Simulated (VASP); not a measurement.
Al2O:

```
CELL_PARAMETERS angstrom
2.85621 0.00000 0.00000
0.00000 2.85621 0.00000
0.00000 0.00000 8.50747
ATOMIC_POSITIONS crystal
Al 0.00000 0.00000 0.82617
Al 0.00000 0.00000 0.17383
Al 0.00000 0.00000 0.50000
Al 0.50000 0.50000 0.00000
O 0.50000 0.50000 0.33195
O 0.50000 0.50000 0.66805
```

The cell was generated, and may not be a known phase.

| Property | Result |
| --- | --- |
| Program | VASP 6.6.1 |
| Task | relaxation of cell and atoms |
| Functional | PBE |
| Potentials or basis | VASP PAW PBE potentials, release 64 (Al, O_h) |
| Cutoff | 1340 eV |
| k mesh | 6 × 6 × 2 |
| Occupations | gaussian, width 0.1 eV |
| Spin | no spin polarisation |

At the start: pressure 12.9 GPa; volume 11.57 Å³/atom.

Problem. How do energy, volume and symmetry change on relaxing?

Solution. Over 42 steps the energy falls by 801.5 meV/atom and the volume is 13.72 Å³/atom (+18.6 %); space group P4/mmm (No. 123, to 0.1 Å) before and after.

The path:
| step | energy change (eV) | largest force (eV/Å) | pressure (GPa) | volume (Å³) |
| --- | --- | --- | --- | --- |
| 1 | 0.0000 | 2.6360 | 12.89 | 69.40 |
| 3 | -1.1594 | 1.5812 | -7.90 | 81.83 |
| 5 | -1.9914 | 2.1799 | 7.98 | 72.33 |
| 7 | -2.5370 | 1.5931 | 6.35 | 73.86 |
| 9 | -3.1193 | 1.3677 | 5.26 | 77.13 |
| 11 | -3.7391 | 0.4062 | -6.89 | 94.29 |
| 13 | -3.8810 | 0.3627 | -1.11 | 88.52 |
| 15 | -3.9328 | 0.2082 | 0.32 | 87.12 |
| 17 | -4.0903 | 1.1371 | 5.19 | 80.86 |
| 19 | -4.1771 | 1.4333 | 8.22 | 78.32 |
| 21 | -4.3502 | 1.0356 | 12.46 | 73.95 |
| 23 | -4.3787 | 0.7229 | 12.34 | 73.71 |
| 25 | -4.4516 | 0.7015 | 10.46 | 74.65 |
| 27 | -4.6573 | 0.5544 | 3.32 | 78.99 |
| 29 | -4.6981 | 0.4184 | -0.94 | 82.38 |
| 31 | -4.7069 | 0.4169 | -0.69 | 82.18 |
| 33 | -4.7625 | 0.2789 | -0.14 | 81.98 |
| 35 | -4.7745 | 0.2544 | 0.37 | 81.79 |
| 37 | -4.7925 | 0.2205 | -0.80 | 82.83 |
| 39 | -4.7955 | 0.2105 | -1.50 | 83.50 |
| 41 | -4.8081 | 0.0635 | -0.20 | 82.59 |
| 42 | -4.8087 | 0.0274 | 0.17 | 82.35 |

Final structure:
```
Al O
1.0
     2.72767    0.00000    0.00000
     0.00000    2.72767    0.00000
     0.00000    0.00000   11.06767
Al O
4 2
Direct
  0.00000 0.00000 0.72958
  0.00000 0.00000 0.27042
  0.00000 0.00000 0.50000
  0.50000 0.50000 0.00000
  0.50000 0.50000 0.21177
  0.50000 0.50000 0.78823
```

Caveat: the k points lie up to 0.38 Å⁻¹ apart in the final cell, too coarse for converged energies and pressures of a metal; the volume moved by over 15 % at a fixed basis, so the end points are rough.

Time and hardware: the PBE cell relaxation behind this (6 atoms in its input) took 40 min of wall time on one MPI rank of Intel Xeon Platinum 8375C (Ice Lake). Command: `mpirun -np 1 vasp_std > vasp.out`. The host was shared with other jobs, which can slow a run.
